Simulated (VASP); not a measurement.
# As (R-3m) in VASP: further runs, part 2 of 2

VASP 6.6.1.

## Step 4: Single point, PBEsol (strain -0.030 along x and y, +0.015 along z)

File INCAR:

```
PREC = Accurate
ENCUT = 520
EDIFF = 1E-6
ISMEAR = 0
SIGMA = 0.15
LREAL = False
LASPH = True
NELM = 60
ALGO = Normal
ISIF = 2
LWAVE = False
LCHARG = True
GGA = PS
LELF = True
LVHAR = True
NBANDS = 12
```

File KPOINTS:

```
regular mesh
0
Gamma
  18 18 18
```

File POSCAR:

```
As
1.0
    1.8233569738      1.0527156396      3.5380565500
   -1.8233569738      1.0527156396      3.5380565500
    0.0000000000     -2.1054312793      3.5380565500
As
2
Direct
    0.2275400000      0.2275400000      0.2275400000
    0.7724600000      0.7724600000      0.7724600000
```

Potentials or basis: VASP PAW PBE potentials, release 64 (As).

The run is started by

```
$ cat potpaw_PBE.64/As/POTCAR > POTCAR
$ mpirun -np 1 vasp_std > vasp.out
```

OUTCAR:

```text
PREC = Accurate
   ENCUT = 520
   EDIFF = 1E-6
   ISMEAR = 0
   LREAL = False
   LASPH = True
   NELM = 60
   ISIF = 2
   GGA = PS

 ion  position               nearest neighbor table
   1  0.228  0.228  0.228-   2 2.47   2 2.47   2 2.47
   2  0.772  0.772  0.772-   1 2.47   1 2.47   1 2.47

  LATTYP: Found a trigonal (rhomboedric) cell.
 ALAT       =     4.1171209629
 COS(alpha) =     0.6077290506

  Lattice vectors:

[... 545 lines left out ...]
 [... further k-points ...]

------------------------ aborting loop because EDIFF is reached ----------------------------------------

  FORCE on cell =-STRESS in cart. coord.  units (eV):
  Direction    XX          YY          ZZ          XY          YZ          ZX
  --------------------------------------------------------------------------------------
  -------------------------------------------------------------------------------------
  Total        1.6068496      1.6068496      0.7783964      0.0000000     -0.0000000      0.0000000
  in kB       63.1810771     63.1810771     30.6064234      0.0000000     -0.0000000      0.0000000
  external PRESSURE =      52.3228592 kB  Pullay stress =       0.0000000 kB

 VOLUME and BASIS-vectors are now :
 -----------------------------------------------------------------------------
  energy-cutoff  :      520.00
  volume of cell :       40.75
      direct lattice vectors                 reciprocal lattice vectors
     1.823356974  1.052715640  3.538056550     0.274219479  0.158320690  0.094213682
    -1.823356974  1.052715640  3.538056550    -0.274219479  0.158320690  0.094213682
     0.000000000 -2.105431279  3.538056550     0.000000000 -0.316641380  0.094213682

 POSITION                                       TOTAL-FORCE (eV/Angst)
 -----------------------------------------------------------------------------------
      0.00000     -0.00000      2.41515         0.000000     -0.000000      0.546118
      0.00000     -0.00000      8.19902         0.000000      0.000000     -0.546118
 -----------------------------------------------------------------------------------
    total drift:                               -0.000000      0.000000     -0.000000

  FREE ENERGIE OF THE ION-ELECTRON SYSTEM (eV)
  ---------------------------------------------------
  free  energy   TOTEN  =       -10.1514779702 eV

  energy  without entropy=      -10.1464915857  energy(sigma->0) =      -10.14898478
```

OSZICAR:

```text
N       E                     dE             d eps       ncg     rms          rms(c)
DAV:   1     0.281528687329E+02    0.28153E+02   -0.42535E+03 13928   0.700E+02
DAV:   2    -0.860036969111E+01   -0.36753E+02   -0.35000E+02 18352   0.112E+02
DAV:   3    -0.101856542821E+02   -0.15853E+01   -0.15757E+01 17516   0.237E+01
DAV:   4    -0.101928940027E+02   -0.72397E-02   -0.72389E-02 15672   0.182E+00
DAV:   5    -0.101929101206E+02   -0.16118E-04   -0.16118E-04 17564   0.931E-02    0.372E+00
DAV:   6    -0.101659230880E+02    0.26987E-01   -0.73096E-03 15552   0.463E-01    0.222E+00
DAV:   7    -0.101514555717E+02    0.14468E-01   -0.15252E-02 15572   0.689E-01    0.682E-02
DAV:   8    -0.101514669778E+02   -0.11406E-04   -0.34056E-04 16308   0.112E-01    0.203E-02
DAV:   9    -0.101514783429E+02   -0.11365E-04   -0.19619E-05 17128   0.270E-02    0.118E-02
DAV:  10    -0.101514779702E+02    0.37268E-06   -0.12652E-06 11536   0.634E-03
   1 F= -.10151478E+02 E0= -.10148985E+02  d E =-.498638E-02
```

stdout:

```text
POSCAR found type information on POSCAR As
 POSCAR found :  1 types and       2 ions
 scaLAPACK will be used
 -----------------------------------------------------------------------------
|                                                                             |
|                                                                             |
|     You enforced a specific xc type in the INCAR file but a different       |
|     I HOPE YOU KNOW WHAT YOU ARE DOING!                                     |
|                                                                             |
 -----------------------------------------------------------------------------

 LDA part: xc-table for (Slater+PW92), standard interpolation
 POSCAR, INCAR and KPOINTS ok, starting setup
 FFT: planning ... GRIDC
 FFT: planning ... GRID_SOFT
 FFT: planning ... GRID
 WAVECAR not read
 entering main loop
```

Wall time 76 s (1 thread of Intel Xeon 6975P-C (Granite Rapids), shared host); peak memory 0.36 GiB.

What came out:

| Quantity | Value |
| --- | --- |
| Free energy | -10.1515 eV |
| Pressure | 5.2 GPa |
| Largest force | 0.546 eV/Å |
| Band gap on the k mesh | zero (bands 5 and 6 overlap by 0.81 eV) |

Forces on the atoms (eV/Å):
```
As   0.000  0.000  0.546
As   0.000  0.000 -0.546
```

Caveat: the cell differs from its parent crystal (strain -0.030 along x and y, +0.015 along z); the cell stands under pressure; the PAW data sets were made with another functional, which shifts forces and pressure a little.

## Step 5: Single point, PBEsol (strain -0.015 along x and y, -0.015 along z)

File INCAR:

```
SYSTEM = As
ALGO     = Normal         ! electronic algorithm
EDIFF    = 1E-6           ! SCF threshold, eV
ENCUT    = 520            ! plane-wave cutoff, eV
GGA      = PS             ! functional
ISIF     = 2              ! what is computed and relaxed
ISMEAR   = 0              ! smearing method
LASPH    = .True.         ! aspherical terms in the spheres
LCHARG   = .True.         ! write CHGCAR
LELF     = .True.         ! ELF
LREAL    = .False.        ! projectors in reciprocal space
LVHAR    = .True.       
LWAVE    = .False.        ! write WAVECAR
NBANDS   = 12             ! bands
NELM     = 80             ! most SCF steps
PREC     = Accurate       ! precision mode
SIGMA    = 0.15           ! smearing width, eV
```

File KPOINTS:

```
k-points
0
Gamma
  18 18 18
  0 0 0
```

File POSCAR:

```
As
1.0
    1.8515532156      1.0689947475      3.4334834500
   -1.8515532156      1.0689947475      3.4334834500
    0.0000000000     -2.1379894949      3.4334834500
As
2
Direct
    0.2275400000      0.2275400000      0.2275400000
    0.7724600000      0.7724600000      0.7724600000
```

The run is started by

```
$ cat potpaw_PBE.64/As/POTCAR > POTCAR
$ mpirun -np 1 vasp_std > vasp.out
```

Wall time 89 s (1 thread of Intel Xeon 6975P-C (Granite Rapids), shared host); peak memory 0.36 GiB.

It converged, with:

```
Free energy            : -10.1754 eV
Pressure               : 4.6 GPa
Largest force          : 0.561 eV/Å
Band gap on the k mesh : zero (bands 5 and 6 overlap by 0.52 eV)
```

Forces in eV/Å, atoms in the order of the input:
```
As   0.000  0.000  0.561
As   0.000  0.000 -0.561
```

Stress tensor (GPa, compression positive):
```
5.38 0.00 0.00
0.00 5.38 0.00
0.00 0.00 2.94
```

Levels at points of the mesh, in eV from the Fermi level:
```
           k point  band 3  band 4  band 5  band 6  band 7  band 8
(0.00, 0.00, 0.00)   -2.79   -2.19   -2.19    1.64    2.94    2.94
(0.50, 0.00, 0.00)   -3.02   -2.96   -0.46   -0.40    0.04    1.12
(0.50, 0.50, 0.00)   -6.45   -4.64   -4.48    1.16    5.69    6.96
(0.50, 0.50, 0.50)   -1.91   -1.91   -0.60    0.54    0.54    1.88
```

Caveat: the cell differs from its parent crystal (strain -0.015 along x and y, -0.015 along z); the cell stands under pressure; the PAW data sets were made with another functional, which shifts forces and pressure a little.

## Step 6: Single point, PBEsol (strain -0.030 along x and y, +0.030 along z)

File INCAR:

```
SYSTEM = As
ALGO = Normal
EDIFF = 1E-6
ENCUT = 520
GGA = PS
ISIF = 2
ISMEAR = 0
LASPH = .True.
LCHARG = .False.
LREAL = .False.
LWAVE = .False.
NBANDS = 12
NELM = 100
PREC = Accurate
SIGMA = 0.15
```

KPOINTS is that of step 5.

File POSCAR:

```
As
1.0
    1.8233569738      1.0527156396      3.5903431000
   -1.8233569738      1.0527156396      3.5903431000
    0.0000000000     -2.1054312793      3.5903431000
As
2
Direct
    0.2275400000      0.2275400000      0.2275400000
    0.7724600000      0.7724600000      0.7724600000
```

Potentials or basis: VASP PAW PBE potentials, release 64 (As).

The run is started by

```
$ cat potpaw_PBE.64/As/POTCAR > POTCAR
$ mpirun -np 1 vasp_std > vasp.out
```

Wall time 74 s (1 thread of Intel Xeon 6975P-C (Granite Rapids), shared host); peak memory 0.36 GiB.

It converged, with:

```
Free energy            : -10.1607 eV
Pressure               : 4.0 GPa
Largest force          : 0.399 eV/Å
Band gap on the k mesh : zero (bands 5 and 6 overlap by 0.85 eV)
```

Forces on the atoms (eV/Å):
```
As   0.000  0.000  0.399
As   0.000  0.000 -0.399
```

Stress tensor (GPa, compression positive):
```
5.06 0.00 0.00
0.00 5.06 0.00
0.00 0.00 1.83
```

Levels at points of the mesh, in eV from the Fermi level:
```csv
k point,band 3,band 4,band 5,band 6,band 7,band 8
"(0.00, 0.00, 0.00)",-3.24,-1.89,-1.89,1.72,2.92,2.92
"(0.50, 0.00, 0.00)",-3.32,-2.94,-0.59,-0.37,-0.22,1.30
"(0.50, 0.50, 0.00)",-6.34,-4.71,-4.16,1.28,5.37,6.80
"(0.50, 0.50, 0.50)",-1.62,-1.62,-0.13,0.91,0.91,2.03
```

Caveat: the cell differs from its parent crystal (strain -0.030 along x and y, +0.030 along z); the cell stands under pressure; the PAW data sets were made with another functional, which shifts forces and pressure a little.

## Step 7: Single point, PBEsol (strain +0.000 along x and y, +0.015 along z)

File INCAR:

```
SYSTEM = As
PREC = Accurate
ENCUT = 510
EDIFF = 1E-6
ISMEAR = 0
SIGMA = 0.15
LREAL = .FALSE.
LASPH = .TRUE.
NELM = 120
ALGO = Normal
ISIF = 2
LWAVE = .FALSE.
LCHARG = .FALSE.
GGA = PS
NBANDS = 22
GGA_COMPAT = .FALSE.
```

File KPOINTS:

```
regular mesh
0
G
  18 18 18
  0 0 0
```

File POSCAR:

```
As
1.0
    1.8797494575      1.0852738553      3.5380565500
   -1.8797494575      1.0852738553      3.5380565500
    0.0000000000     -2.1705477106      3.5380565500
As
2
Direct
    0.2275400000      0.2275400000      0.2275400000
    0.7724600000      0.7724600000      0.7724600000
```

Potentials or basis: VASP PAW PBE potentials, release 64 (As_d).

The run is started by

```
$ cat potpaw_PBE.64/As_d/POTCAR > POTCAR
$ mpirun -np 1 vasp_std > vasp.out
```

OUTCAR:

```text
SYSTEM = As
   PREC = Accurate
   ENCUT = 510
   EDIFF = 1E-6
   ISMEAR = 0
   LREAL = .FALSE.
   LASPH = .TRUE.
   NELM = 120
   ISIF = 2
   GGA = PS

 ion  position               nearest neighbor table
   1  0.228  0.228  0.228-   2 2.53   2 2.53   2 2.53
   2  0.772  0.772  0.772-   1 2.53   1 2.53   1 2.53

  LATTYP: Found a trigonal (rhomboedric) cell.
 ALAT       =     4.1507976962
 COS(alpha) =     0.5898272561

  Lattice vectors:

 A1 = (   1.8797494575,   1.0852738553,   3.5380565500)
 A2 = (  -1.8797494575,   1.0852738553,   3.5380565500)
 A3 = (   0.0000000000,  -2.1705477106,   3.5380565500)

Analysis of symmetry for initial positions (statically):
=====================================================================
 Subroutine PRICEL returns:
 Original cell was already a primitive cell.

 Routine SETGRP: Setting up the symmetry group for a
 trigonal (rhombohedral) supercell.

 Subroutine GETGRP returns: Found 12 space group operations
 (whereof 12 operations were pure point group operations)
 out of a pool of 12 trial point group operations.

The static configuration has the point symmetry D_3d.

Analysis of symmetry for dynamics (positions and initial velocities):
=====================================================================
 Subroutine PRICEL returns:
 Original cell was already a primitive cell.

 Routine SETGRP: Setting up the symmetry group for a
 trigonal (rhombohedral) supercell.

 Subroutine GETGRP returns: Found 12 space group operations
 (whereof 12 operations were pure point group operations)
 out of a pool of 12 trial point group operations.

The dynamic configuration has the point symmetry D_3d.

 Subroutine INISYM returns: Found 12 space group operations
 (whereof 12 operations are pure point group operations),
 and found     1 'primitive' translations

[... 110 lines left out ...]
   EFERMI_NEDOS =   21; number of points for ismear=-14 and -15
   IALGO  =     38    algorithm
   IMIX   =      4    mixing-type and parameters
     AMIX     =   0.40;   BMIX     =  1.00
     AMIX_MAG =   1.60;   BMIX_MAG =  1.00
  volume/ion in A,a.u.               =      21.65       146.12
  Fermi-wavevector in a.u.,A,eV,Ry     =   1.448539  2.737341 28.548625  2.098265
  Thomas-Fermi vector in A             =   2.566368
   LORBIT       =      0    0 simple, 1 ext, 2 COOP (PROOUT), +10 PAW based schemes
   GGA     = PS    functional components
   LHFCALC =     F    Hartree Fock is set to
   AEXX    =    0.0000 exact exchange contribution
   IVDW    =     0    specifies the selected vdW correction
   LEPSILON=     F    determine dielectric tensor
   LRPA    =     F    only Hartree local field effects (RPA)
 non-spin polarized calculation
 Gauss-broadening in eV      SIGMA  =   0.15
  energy-cutoff  :      510.00
  volume of cell :       43.31
 maximum number of plane-waves:      1145
   NGX = 15   NGY = 15   NGZ = 15

 number of electron      29.9999998 magnetization

 Free energy of the ion-electron system (eV)
  ---------------------------------------------------
  ext. energy  EPLUGINS =         0.00000000
  ---------------------------------------------------
  free energy    TOTEN  =       -10.23462667 eV

  energy without entropy =      -10.23137469  energy(sigma->0) =      -10.23300068

 E-fermi :   3.6958     XC(G=0): -10.8266

 val. band max:        3.6890245623   @ k =   0.4444   0.3333   0.2778
 cond. band min:       3.6967665121   @ k =  -0.4444   0.0556   0.0000
 fundamental gap:      0.0077419498
 Fermi energy:         3.6958165140

 k-point     1 :       0.0000    0.0000    0.0000
  band No.  band energies     occupation
      1     -32.5939      2.00000
      2     -32.5939      2.00000
      3     -32.5495      2.00000
      4     -32.5495      2.00000
      5     -32.5213      2.00000
      6     -32.4836      2.00000
[... 589 lines left out ...]
     21      11.8334      0.00000
     22      14.8699      0.00000

 [... further k-points ...]

------------------------ aborting loop because EDIFF is reached ----------------------------------------

  FORCE on cell =-STRESS in cart. coord.  units (eV):
  Direction    XX          YY          ZZ          XY          YZ          ZX
  --------------------------------------------------------------------------------------
  -------------------------------------------------------------------------------------
  Total       -0.0349849     -0.0349849     -0.3807947      0.0000000     -0.0000000      0.0000000
  in kB       -1.2943022     -1.2943022    -14.0878978      0.0000000     -0.0000000      0.0000000
  external PRESSURE =      -5.5588341 kB  Pullay stress =       0.0000000 kB

 VOLUME and BASIS-vectors are now :
 -----------------------------------------------------------------------------
  energy-cutoff  :      510.00
  volume of cell :       43.31
      direct lattice vectors                 reciprocal lattice vectors
     1.879749457  1.085273855  3.538056550     0.265992895  0.153571070  0.094213682
    -1.879749457  1.085273855  3.538056550    -0.265992895  0.153571070  0.094213682
     0.000000000 -2.170547711  3.538056550     0.000000000 -0.307142139  0.094213682

 POSITION                                       TOTAL-FORCE (eV/Angst)
 -----------------------------------------------------------------------------------
      0.00000      0.00000      2.41515         0.000000      0.000000      0.028485
      0.00000      0.00000      8.19902         0.000000      0.000000     -0.028485
 -----------------------------------------------------------------------------------
    total drift:                               -0.000000      0.000000     -0.000000

  FREE ENERGIE OF THE ION-ELECTRON SYSTEM (eV)
  ---------------------------------------------------
  free  energy   TOTEN  =       -10.2346266743 eV

  energy  without entropy=      -10.2313746909  energy(sigma->0) =      -10.23300068
```

OSZICAR:

```text
N       E                     dE             d eps       ncg     rms          rms(c)
DAV:   1     0.197193595593E+03    0.19719E+03   -0.13097E+04 33592   0.658E+03
DAV:   2     0.185452529816E+02   -0.17865E+03   -0.17014E+03 25892   0.881E+02
DAV:   3    -0.889336021343E+01   -0.27439E+02   -0.26920E+02 28064   0.148E+02
DAV:   4    -0.102514134285E+02   -0.13581E+01   -0.13550E+01 30034   0.381E+01
DAV:   5    -0.102775803239E+02   -0.26167E-01   -0.26166E-01 28678   0.647E+00    0.388E+00
DAV:   6    -0.102488365024E+02    0.28744E-01   -0.10838E-02 32696   0.121E+00    0.225E+00
DAV:   7    -0.102344535088E+02    0.14383E-01   -0.13610E-02 31638   0.131E+00    0.928E-02
DAV:   8    -0.102346163835E+02   -0.16287E-03   -0.12382E-03 28494   0.503E-01    0.257E-02
DAV:   9    -0.102346260264E+02   -0.96430E-05   -0.23734E-05 30600   0.522E-02    0.719E-03
DAV:  10    -0.102346266743E+02   -0.64788E-06   -0.30383E-06 27802   0.296E-02
   1 F= -.10234627E+02 E0= -.10233001E+02  d E =-.325198E-02
```

It took 4.5 min on 1 thread of Intel Xeon Platinum 8259CL at 2.50GHz (Skylake/Cascade Lake), shared host; peak memory 0.49 GiB.

What came out:

* Free energy: -10.2346 eV
* Pressure: -0.6 GPa
* Largest force: 0.028 eV/Å
* Band gap on the k mesh: zero (bands 15 and 16 overlap by 0.57 eV)

Forces in eV/Å, atoms in the order of the input:
```
As   0.000  0.000  0.028
As   0.000  0.000 -0.028
```

Levels at points of the mesh, in eV from the Fermi level:
| k point | band 11 | band 12 | band 13 | band 14 | band 15 | band 16 | band 17 | band 18 | band 19 | band 20 |
| --- | --- | --- | --- | --- | --- | --- | --- | --- | --- | --- |
| (0.00, 0.00, 0.00) | -15.07 | -5.98 | -2.70 | -1.99 | -1.99 | 1.67 | 2.84 | 2.84 | 6.78 | 6.78 |
| (0.50, 0.00, 0.00) | -12.33 | -11.15 | -2.88 | -2.80 | -0.49 | -0.42 | 0.09 | 1.20 | 8.71 | 8.92 |
| (0.50, 0.50, 0.00) | -12.30 | -9.74 | -6.10 | -4.35 | -4.11 | 1.41 | 5.28 | 6.63 | 7.05 | 10.60 |
| (0.50, 0.50, 0.50) | -13.77 | -10.17 | -1.72 | -1.72 | -0.61 | 0.69 | 0.69 | 1.71 | 7.85 | 10.43 |

Caveat: the cell differs from its parent crystal (strain +0.000 along x and y, +0.015 along z); the PAW data sets were made with another functional, which shifts forces and pressure a little.

## Step 8: Summary

```csv
potentials or basis,cell,cutoff (eV),gap on the mesh (eV),pressure (GPa),largest force (eV/Å)
"VASP PAW PBE potentials, release 64 (As)","a = 4.072 Å, angles 53.2°, 2 atoms",520,none,6.6,0.68
"VASP PAW PBE potentials, release 64 (As)","a = 4.000 Å, angles 55.1°, 2 atoms",520,none,5.8,0.70
"VASP PAW PBE potentials, release 64 (As)","a = 4.117 Å, angles 52.6°, 2 atoms",520,none,5.2,0.55
"VASP PAW PBE potentials, release 64 (As)","a = 4.045 Å, angles 54.5°, 2 atoms",520,none,4.6,0.56
"VASP PAW PBE potentials, release 64 (As)","a = 4.162 Å, angles 52.0°, 2 atoms",520,none,4.0,0.40
"VASP PAW PBE potentials, release 64 (As_d)","a = 4.151 Å, angles 53.9°, 2 atoms",510,none,-0.6,0.03
```

Alike in all rows: task single point; level PBEsol; no spin polarisation; k mesh 18 × 18 × 18; smearing gaussian 0.15 eV.

Caveats: the PAW data sets were made with another functional, which shifts forces and pressure a little; the cell stands under pressure (at least some runs).

Total energies depend on the potentials used, so only differences within one code and one set of settings carry meaning.

The gap in the log of VASP goes by the Fermi energy; the results here count the filled bands.